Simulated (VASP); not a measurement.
Write the native input for VASP 6.6.1 that does the following.

* Task: single point
* Functional: LDA
* Potentials or basis: VASP PAW LDA potentials, release 64 (Ru_pv)
* Cutoff: 400 eV
* k mesh: 21 × 21 × 5
* Occupations: methfessel-paxton, width 0.1 eV
* Spin: no spin polarisation
* Dipole correction: no
* Further INCAR settings: ALGO = Normal; EDIFF = 1e-06; NBANDS = 66

The structure of Ru (an interface model) lies in POSCAR:

```
Ru
1.0
    2.6744758022      0.0000000000      0.0000000000
   -1.3372379011      2.3161639505      0.0000000000
    0.0000000000      0.0000000000     16.9018916865
Ru
8
Direct
    0.0000000000      0.0000000000      0.0000000000
    0.3333330000      0.6666670000      0.1250000000
    0.0000000000      0.0000000000      0.2500000000
    0.3333330000      0.6666670000      0.3750000000
    0.6666670000      0.3333330000      0.5000000000
    0.3333330000      0.6666670000      0.6250000000
    0.6666670000      0.3333330000      0.7500000000
    0.3333330000      0.6666670000      0.8750000000
```

These files were run (other wordings do the same):

INCAR

```
SYSTEM = Ru
  ALGO = Normal
  EDIFF = 1E-6
  ENCUT = 400
  GGA = CA
  GGA_COMPAT = .FALSE.
  ISIF = 2
  ISMEAR = 1
  LASPH = .TRUE.
  LCHARG = .FALSE.
  LREAL = .FALSE.
  LWAVE = .FALSE.
  NBANDS = 66
  NELM = 120
  PREC = Accurate
  SIGMA = 0.1
```

KPOINTS

```
k-points
0
G
  21 21 5
  0 0 0
```

Potentials or basis: VASP PAW LDA potentials, release 64 (Ru_pv).

Launch:

```sh
$ cat potpaw_LDA.64/Ru_pv/POTCAR > POTCAR
$ mpirun -np 1 vasp_std > vasp.out
```

It gave:

```
Pressure               : 0.6 GPa
Largest force          : 0.580 eV/Å
Band gap on the k mesh : zero (bands 56 and 57 overlap by 3.13 eV)
```

Run time: 20 min on 1 thread of AMD EPYC 7R13, on a shared host, peak memory 0.46 GiB.
